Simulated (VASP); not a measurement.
Set up this calculation in VASP 6.6.1, as the native input.

```yaml
Task: single point
Functional: PBE
Potentials_or_basis: VASP PAW PBE potentials, release 64 (Pt, H)
Cutoff: 520 eV
k_mesh: 5 × 5 × 1
Occupations: gaussian, width 0.1 eV
Spin: no spin polarisation
Dipole_correction: yes
Further_INCAR_settings: ALGO = Normal; EDIFF = 1e-06; NBANDS = 72
```

The structure of HPt12 lies in POSCAR:

```
HPt12
1.0
    5.6143281324      0.0000000000      0.0000000000
    0.0000000000      5.6143281324      0.0000000000
    0.0000000000      0.0000000000     19.3513900856
Pt H
12 1
Direct
    0.2500000000      0.2500000000      0.2067034969
    0.2500000000      0.7500000000      0.2067034969
    0.7500000000      0.2500000000      0.2067034969
    0.7500000000      0.7500000000      0.2067034969
    0.0000000000      0.0000000000      0.3062505494
    0.0000000000      0.5000000000      0.3062505494
    0.5000000000      0.0000000000      0.3062505494
    0.5000000000      0.5000000000      0.3062505494
    0.2500000000      0.2500000000      0.4057274465
    0.2500000000      0.7500000000      0.4057274465
    0.7500000000      0.2500000000      0.4057274465
    0.7500000000      0.7500000000      0.4057274465
    0.2500000000      0.2500000000      0.4865690652
```

These files were run (other wordings do the same):

INCAR

```
ALGO = Normal ; DIPOL = 0.5 0.5 0.320
EDIFF = 1E-6 ; ENCUT = 520
GGA = PE ; IDIPOL = 3
ISIF = 2 ; ISMEAR = 0
LASPH = T ; LCHARG = F
LDIPOL = T ; LREAL = F
LWAVE = F ; NBANDS = 72
NELM = 60 ; PREC = Accurate
SIGMA = 0.1
```

KPOINTS

```
k-points
0
Gamma
  5 5 1
```

Potentials or basis: VASP PAW PBE potentials, release 64 (Pt, H).

Command:

```sh
$ cat potpaw_PBE.64/Pt/POTCAR potpaw_PBE.64/H/POTCAR > POTCAR
$ mpirun -np 1 vasp_std > vasp.out
```

Results of the run:

| Quantity | Value |
| --- | --- |
| Largest force | 0.654 eV/Å |
| Band gap on the k mesh | zero (an odd number of electrons rules out a gap without spin polarisation) |

Caveat: spin-orbit coupling is left out, which moves the levels of the heavy elements.

Wall time 22 min on 1 thread of Intel Xeon 8259CL (shared host), peak memory 0.63 GiB.
